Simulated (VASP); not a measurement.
# LaB6 (Immm) in VASP: single point with PBE

Aim: the single point of LaB6 with PBE.

Program: VASP 6.6.1. These are calculated values, not measurements. Logs are shortened: lines on timing, memory, paths and dates and some standing lists are left out, and cuts for length are marked.

## 1. The cell of the first run

Symmetry: Immm, No. 71, orthorhombic system. The conventional cell has a = 3.223 Å, b = 6.050 Å, c = 7.978 Å, α = 90.00°, β = 90.00°, γ = 90.00°. Within 3.6 Å of La (site symmetry mmm) lie 26 B at 2.63 to 3.55 Å and 2 La at 3.22 Å. Within 2.1 Å of B (site symmetry -1) lie 4 B at 1.61 to 2.03 Å. B (site symmetry mm2) has 5 B at 1.82 to 2.03 Å within 2.4 Å.

The cell was generated, and may not be a known phase.

## 2. Single point, PBE

Input file INCAR:

```
SYSTEM = LaB6
  PREC = Accurate
  ENCUT = 500
  EDIFF = 1E-6
  ISMEAR = 0
  SIGMA = 0.2
  LREAL = .False.
  LASPH = .True.
  NELM = 200
  ALGO = Normal
  ISIF = 2
  LWAVE = .False.
  LCHARG = .False.
  GGA = PE
  NBANDS = 24
  GGA_COMPAT = .False.
  LMAXMIX = 6
```

Input file KPOINTS:

```
regular mesh
0
Gamma
  5 5 5
  0 0 0
```

Input file POSCAR:

```
LaB6
1.0
   -1.6114505847      3.9891681464      3.0247834416
    1.6114505847     -3.9891681464      3.0247834416
    1.6114505847      3.9891681464     -3.0247834416
La B
1 6
Direct
    0.0000000000      0.5000000000      0.5000000000
    0.5000000000      0.0000000000      0.0000000000
    0.5000000000      0.5000000000      0.5000000000
    0.0000000000      0.5000000000      0.0000000000
    0.0000000000      0.0000000000      0.5000000000
    0.6138265319      0.5000000000      0.1138265319
    0.3861734681      0.5000000000      0.8861734681
```

Potentials or basis: VASP PAW PBE potentials, release 64 (La, B).

Run with:

```bash
$ cat potpaw_PBE.64/La/POTCAR potpaw_PBE.64/B/POTCAR > POTCAR
$ mpirun -np 1 vasp_std > vasp.out
```

OUTCAR:

```text
SYSTEM = LaB6
   PREC = Accurate
   ENCUT = 500
   EDIFF = 1E-6
   ISMEAR = 0
   LREAL = .False.
   LASPH = .True.
   NELM = 200
   ISIF = 2
   GGA = PE

 ion  position               nearest neighbor table
   1  0.000  0.500  0.500-   2 2.63   3 2.63   4 2.63   5 2.63   4 2.63   5 2.63   3 2.63   2 2.63

   2  0.500  0.000  0.000-   3 1.61   3 1.61   7 2.03   6 2.03   1 2.63   1 2.63
   3  0.500  0.500  0.500-   2 1.61   2 1.61   7 2.03   6 2.03   1 2.63   1 2.63
   4  0.000  0.500  0.000-   5 1.61   5 1.61   7 2.03   6 2.03   1 2.63   1 2.63
   5  0.000  0.000  0.500-   4 1.61   4 1.61   6 2.03   7 2.03   1 2.63   1 2.63
   6  0.614  0.500  0.114-   7 1.82   4 2.03   5 2.03   3 2.03   2 2.03
   7  0.386  0.500  0.886-   6 1.82   3 2.03   4 2.03   2 2.03   5 2.03

  LATTYP: Found a body centered orthorhombic cell.
 ALAT       =     3.2229011694
 B/A-ratio  =     1.8770562810
 C/A-ratio  =     2.4755137913

  Lattice vectors:

 A1 = (   1.6114505847,  -3.9891681464,  -3.0247834416)
 A2 = (  -1.6114505847,  -3.9891681464,   3.0247834416)
 A3 = (  -1.6114505847,   3.9891681464,  -3.0247834416)

Analysis of symmetry for initial positions (statically):
=====================================================================
 Subroutine PRICEL returns:
 Original cell was already a primitive cell.

 Routine SETGRP: Setting up the symmetry group for a
 body centered orthorhombic supercell.

 Subroutine GETGRP returns: Found  8 space group operations
 (whereof  8 operations were pure point group operations)
 out of a pool of  8 trial point group operations.

The static configuration has the point symmetry D_2h.

Analysis of symmetry for dynamics (positions and initial velocities):
=====================================================================
 Subroutine PRICEL returns:
 Original cell was already a primitive cell.

 Routine SETGRP: Setting up the symmetry group for a
 body centered orthorhombic supercell.

 Subroutine GETGRP returns: Found  8 space group operations
 (whereof  8 operations were pure point group operations)
 out of a pool of  8 trial point group operations.

The dynamic configuration has the point symmetry D_2h.

 Subroutine INISYM returns: Found  8 space group operations
 (whereof  8 operations are pure point group operations),
 and found     1 'primitive' translations

----------------------------------------------------------------------------------------

                                     Primitive cell

  volume of cell :      77.7774

  direct lattice vectors                    reciprocal lattice vectors
    -1.611450585  3.989168146  3.024783442     0.000000000  0.125339415  0.165301090
     1.611450585 -3.989168146  3.024783442     0.310279449  0.000000000  0.165301090
     1.611450585  3.989168146 -3.024783442     0.310279449  0.125339415  0.000000000

  length of vectors
     5.259234769  5.259234769  5.259234769     0.207447389  0.351564769  0.334639068

  position of ions in fractional coordinates (direct lattice)
     0.000000000  0.500000000  0.500000000
     0.500000000  0.000000000  0.000000000
     0.500000000  0.500000000  0.500000000
     0.000000000  0.500000000  0.000000000
     0.000000000  0.000000000  0.500000000
     0.613826532  0.500000000  0.113826532
     0.386173468  0.500000000  0.886173468

  ion indices of the primitive-cell ions
   primitive index   ion index
                 1           1
                 2           2
                 3           3
                 4           4
                 5           5
                 6           6
                 7           7

----------------------------------------------------------------------------------------

 KPOINTS: regular mesh

Automatic generation of k-mesh.
 Grid dimensions read from file:
 generate k-points for:    5    5    5

 Generating k-lattice:

  Cartesian coordinates                     Fractional coordinates (reciprocal lattice)
     0.000000000  0.025067883  0.033060218     0.200000000 -0.000000000  0.000000000
     0.062055890  0.000000000  0.033060218    -0.000000000  0.200000000  0.000000000
     0.062055890  0.025067883  0.000000000     0.000000000  0.000000000  0.200000000

  Length of vectors
     0.041489478  0.070312954  0.066927814

  Shift w.r.t. Gamma in fractional coordinates (k-lattice)
     0.000000000  0.000000000  0.000000000

 Subroutine IBZKPT returns following result:
 ===========================================

 Found     27 irreducible k-points:

 Following reciprocal coordinates:
            Coordinates               Weight
  0.000000  0.000000  0.000000      1.000000
  0.200000  0.000000 -0.000000      4.000000
  0.400000 -0.000000  0.000000      4.000000
 -0.000000  0.200000  0.000000      4.000000
  0.200000  0.200000  0.000000      8.000000
  0.400000  0.200000  0.000000      8.000000
[... 16 lines left out ...]
 -0.400000 -0.200000  0.200000      4.000000
 -0.200000 -0.200000  0.200000      2.000000
 [... further k-points ...]
   k-points           NKPTS =     27   k-points in BZ     NKDIM =     27   number of bands    NBANDS=     24
   number of dos      NEDOS =    301   number of ions     NIONS =      7
   total plane-waves  NPLWV =  64000
   dimension x,y,z NGX =    40 NGY =   40 NGZ =   40
   dimension x,y,z NGXF=    80 NGYF=   80 NGZF=   80
   ions per type =               1   6
   NGX,Y,Z   is equivalent  to a cutoff of  12.64, 12.64, 12.64 a.u.
   NGXF,Y,Z  is equivalent  to a cutoff of  25.29, 25.29, 25.29 a.u.
 SYSTEM =  LaB6
   PREC   = accura    normal or accurate (medium, high low for compatibility)
   ISTART =      0    job   : 0-new  1-cont  2-samecut
   ICHARG =      2    charge: 1-file 2-atom 10-const
   ISPIN  =      1    spin polarized calculation?
   LNONCOLLINEAR =      F non collinear calculations
   LSORBIT =      F    spin-orbit coupling
   LASPH  =      T    aspherical Exc in radial PAW
   ENCUT  =  500.0 eV  36.75 Ry    6.06 a.u.   9.59  9.59  9.59*2*pi/ulx,y,z
   NELM   =    200;   NELMIN=  2; NELMDL= -5     # of ELM steps
   EDIFF  = 0.1E-05   stopping-criterion for ELM
   LREAL  =      F    real-space projection
   EDIFFG = 0.1E-04   stopping-criterion for IOM
   NSW    =      0    number of steps for IOM
   IBRION =     -1    ionic relax: 0-MD 1-quasi-New 2-CG
   NFREE  =      0    steps in history (QN), initial steepest desc. (CG)
   ISIF   =      2    stress and relaxation
   ISYM   =      2    0-nonsym 1-usesym 2-fastsym
   POTIM  = 0.5000    time-step for ionic-motion
   TEBEG  =    0.0;   TEEND  =   0.0 temperature during run
   PSTRESS=    0.0 pullay stress
   NELECT =      29.0000    total number of electrons
   NUPDOWN=      -1.0000    fix difference up-down
   EMIN   =  10.00;   EMAX   =-10.00  energy-range for DOS
   EFERMI =   0.00;   METHOD = LEGACY
   ISMEAR =     0;   SIGMA  =   0.20  broadening in eV -4-tet -1-fermi 0-gaus
   EFERMI_NEDOS =   21; number of points for ismear=-14 and -15
   IALGO  =     38    algorithm
   IMIX   =      4    mixing-type and parameters
     AMIX     =   0.40;   BMIX     =  1.00
     AMIX_MAG =   1.60;   BMIX_MAG =  1.00
  volume/ion in A,a.u.               =      11.11        74.98
  Fermi-wavevector in a.u.,A,eV,Ry     =   1.178301  2.226666 18.890241  1.388394
  Thomas-Fermi vector in A             =   2.314632
   LORBIT       =      0    0 simple, 1 ext, 2 COOP (PROOUT), +10 PAW based schemes
   GGA     = PE    functional components
   LHFCALC =     F    Hartree Fock is set to
   AEXX    =    0.0000 exact exchange contribution
   IVDW    =     0    specifies the selected vdW correction
   LEPSILON=     F    determine dielectric tensor
   LRPA    =     F    only Hartree local field effects (RPA)
 non-spin polarized calculation
 Gauss-broadening in eV      SIGMA  =   0.20
  energy-cutoff  :      500.00
  volume of cell :       77.78
 maximum number of plane-waves:      1986
 NGX is ok and might be reduce to    40

 number of electron      29.0000000 magnetization

 Free energy of the ion-electron system (eV)
  ---------------------------------------------------
  ext. energy  EPLUGINS =         0.00000000
  ---------------------------------------------------
  free energy    TOTEN  =       -40.94777415 eV

  energy without entropy =      -40.89306572  energy(sigma->0) =      -40.92041993

 E-fermi :   7.1025     XC(G=0): -11.0014

 val. band max:        7.0831131408   @ k =   0.2000   0.0000  -0.0000
 cond. band min:       7.1041910109   @ k =  -0.2000   0.4000   0.0000
 fundamental gap:      0.0210778701
 Fermi energy:         7.1024631988

 k-point     1 :       0.0000    0.0000    0.0000
  band No.  band energies     occupation
      1     -25.0770      2.00000
      2      -9.4471      2.00000
      3      -9.1316      2.00000
      4      -7.8643      2.00000
      5      -5.5233      2.00000
      6      -3.1146      2.00000
[... 16 lines left out ...]
     23      10.4659      0.00000
     24      10.4945      0.00000

 k-point     2 :       0.2000    0.0000   -0.0000
  band No.  band energies     occupation
      1     -25.0760      2.00000
      2      -9.5420      2.00000
      3      -9.1740      2.00000
      4      -7.8642      2.00000
      5      -5.1846      2.00000
      6      -3.2196      2.00000
[... 16 lines left out ...]
     23      10.2892      0.00000
     24      10.5128      0.00000

 k-point     3 :       0.4000   -0.0000    0.0000
  band No.  band energies     occupation
      1     -25.0744      2.00000
      2      -9.7095      2.00000
      3      -9.1978      2.00000
      4      -7.8642      2.00000
      5      -4.5810      2.00000
      6      -3.4914      2.00000
[... 16 lines left out ...]
     23      10.3127      0.00000
     24      10.5210      0.00000
[... 514 lines left out ...]
 k-point    23 :      -0.4000   -0.2000    0.2000
  band No.  band energies     occupation
      1     -25.0735      2.00000
      2      -9.7406      2.00000
      3      -9.2843      2.00000
      4      -7.8644      2.00000
      5      -4.1084      2.00000
      6      -3.5281      2.00000
[... 16 lines left out ...]
     23      10.2961      0.00000
     24      10.5202      0.00000

 k-point    24 :      -0.2000   -0.2000    0.2000
  band No.  band energies     occupation
      1     -25.0750      2.00000
      2      -9.5967      2.00000
      3      -9.2612      2.00000
      4      -7.8641      2.00000
      5      -4.7632      2.00000
      6      -3.4364      2.00000
[... 16 lines left out ...]
     23      10.3839      0.00000
     24      10.3921      0.00000

 [... further k-points ...]
[... 5 lines left out ...]
  --------------------------------------------------------------------------------------
  -------------------------------------------------------------------------------------
  Total        0.1178109     -0.0982718     -0.2005642      0.0000000      0.0000000     -0.0000000
  in kB        2.4268469     -2.0243505     -4.1315248      0.0000000      0.0000000     -0.0000000
  external PRESSURE =      -1.2430095 kB  Pullay stress =       0.0000000 kB

 VOLUME and BASIS-vectors are now :
 -----------------------------------------------------------------------------
  energy-cutoff  :      500.00
  volume of cell :       77.78
      direct lattice vectors                 reciprocal lattice vectors
    -1.611450585  3.989168146  3.024783442     0.000000000  0.125339415  0.165301090
     1.611450585 -3.989168146  3.024783442     0.310279449  0.000000000  0.165301090
     1.611450585  3.989168146 -3.024783442     0.310279449  0.125339415  0.000000000

 POSITION                                       TOTAL-FORCE (eV/Angst)
 -----------------------------------------------------------------------------------
      1.61145      0.00000      0.00000         0.000000      0.000000      0.000000
     -0.80573      1.99458      1.51239         0.000000      0.000000     -0.000000
      0.80573      1.99458      1.51239         0.000000     -0.000000     -0.000000
      0.80573     -1.99458      1.51239        -0.000000      0.000000     -0.000000
      0.80573      1.99458     -1.51239         0.000000      0.000000      0.000000
      0.00000      0.90815      3.02478         0.000000      0.005368      0.000000
      1.61145      3.08102      0.00000         0.000000     -0.005368      0.000000
 -----------------------------------------------------------------------------------
    total drift:                                0.000000     -0.000000      0.000000

  FREE ENERGIE OF THE ION-ELECTRON SYSTEM (eV)
  ---------------------------------------------------
  free  energy   TOTEN  =       -40.9477741473 eV

  energy  without entropy=      -40.8930657192  energy(sigma->0) =      -40.92041993
```

Run time: 86 s. Hardware: 1 thread of Intel Xeon (Emerald Rapids), shared host; peak memory 0.27 GiB.

What came out:

| Quantity | Value |
| --- | --- |
| Free energy | -40.9478 eV |
| Pressure | -0.1 GPa |
| Largest force | 0.005 eV/Å |
| Band gap on the k mesh | zero (an odd number of electrons rules out a gap without spin polarisation) |

Forces on the atoms (eV/Å):
```
La   0.000  0.000  0.000
B    0.000  0.000  0.000
B    0.000  0.000  0.000
B    0.000  0.000  0.000
B    0.000  0.000  0.000
B    0.000  0.005  0.000
B    0.000 -0.005  0.000
```

Levels at points of the mesh, in eV from the Fermi level:
```tsv
k point	band 10	band 11	band 12	band 13	band 14	band 15	band 16	band 17	band 18	band 19
(0.00, 0.00, 0.00)	-4.35	-3.03	-1.52	-0.63	-0.57	0.24	0.54	1.30	2.72	2.80
```

Caveat: the k points lie up to 0.42 Å⁻¹ apart, too coarse for converged energies and pressures of a metal; spin-orbit coupling is left out, which moves the levels of the heavy elements; an odd number of electrons without spin polarisation forces a metal; a magnetic or distorted state may lie lower.

The gap in the log of VASP goes by the Fermi energy; the results here count the filled bands.